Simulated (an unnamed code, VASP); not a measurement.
## Te2Mo: VASP beside the unnamed code

INCAR

```
PREC = Accurate
ENCUT = 520
EDIFF = 1E-7
ISMEAR = 0
SIGMA = 0.05
LREAL = F
LASPH = T
NELM = 100
ALGO = Normal
ISIF = 2
LWAVE = F
LCHARG = T
GGA = PE
LELF = T
LVHAR = T
NBANDS = 35
```

File KPOINTS:

```
regular mesh
0
Gamma
  9 9 2
```

The input POSCAR:

```
Te2Mo
1.0
   -1.7785332447     -3.0805099428      0.0000000000
    1.7785332447     -3.0805099428      0.0000000000
   -0.5335599734     -0.9241529828     15.2047171722
Te Mo
4 2
Direct
    0.6273383638      0.6666666667      0.1310943429
    0.1440050305      0.3333333333      0.6310943429
    0.5559949695      0.6666666667      0.3689056571
    0.0726616362      0.3333333333      0.8689056571
    0.4416666667      0.6666666667      0.7500000000
    0.2583333333      0.3333333333      0.2500000000
```

Input for the unnamed code:

```yaml
crystal:
  lattice:
    - [-1.7785332447, -3.0805099428, 0.0]
    - [1.7785332447, -3.0805099428, 0.0]
    - [-0.5335599734, -0.9241529828, 15.2047171722]
  atoms:
    - { symbol: Te, position: [0.6273383638, 0.6666666667, 0.1310943429] }
    - { symbol: Te, position: [0.1440050305, 0.3333333333, 0.6310943429] }
    - { symbol: Te, position: [0.5559949695, 0.6666666667, 0.3689056571] }
    - { symbol: Te, position: [0.0726616362, 0.3333333333, 0.8689056571] }
    - { symbol: Mo, position: [0.4416666667, 0.6666666667, 0.75] }
    - { symbol: Mo, position: [0.2583333333, 0.3333333333, 0.25] }
basis:
  ecutwfc: 420
kpoints:
  mp_grid: { grid: [9, 9, 2] }
hamiltonian:
  xc: pbe
scf:
  occupations: { method: gaussian, width: 0.05 }
output:
  forces: true
  stress: true
  eigenvalues: true
```

Alike in both runs: task single point; functional PBE; k mesh 9 × 9 × 2; occupations gaussian, width 0.05 eV; no spin polarisation.

|  | VASP | unnamed code |
| --- | --- | --- |
| version | VASP 6.6.1 | unnamed code |
| potentials or method | VASP PAW PBE potentials, release 64 (Te, Mo_sv) | scalar-relativistic, plane waves, PAW |
| plane-wave cutoff (eV) | 520 | 420 |
| valence electrons in the cell | 52 | 92 |

```csv
,VASP,unnamed code,unnamed code less VASP
gap on the k mesh at the Fermi level (eV),1.03,1.03,+0.001
least direct gap on the mesh (eV),1.03,1.03,+0.001
pressure (GPa),0.1,0.1,-0.01
"traceless stress, the component that is largest in VASP (GPa)",0.21,0.16,-0.056
rms of the force components (eV/Å),0.014,0.017,+0.0029
```

Atom by atom the forces differ by 0.006 eV/Å (rms over components). The functional is the same, so the differences come from potentials, cutoffs and numerics. VASP's potentials hold 52 valence electrons a cell and the unnamed code's 92, so a difference there can come from the potentials and not from the codes.

Spin-orbit coupling is off throughout.

Time and hardware:

- unnamed code: 20 s of wall time on 2 threads of an Arm Neoverse V2, started by `dft run input.yaml --threads 2 --pin off --max-ram 5120MiB --backend cpu --events-out ev --progress --plain --runs-dir out`.

Each time is that of a single run on a shared host, so it is rough. A run may also have computed things that aren't shown. The unnamed code was a development build.
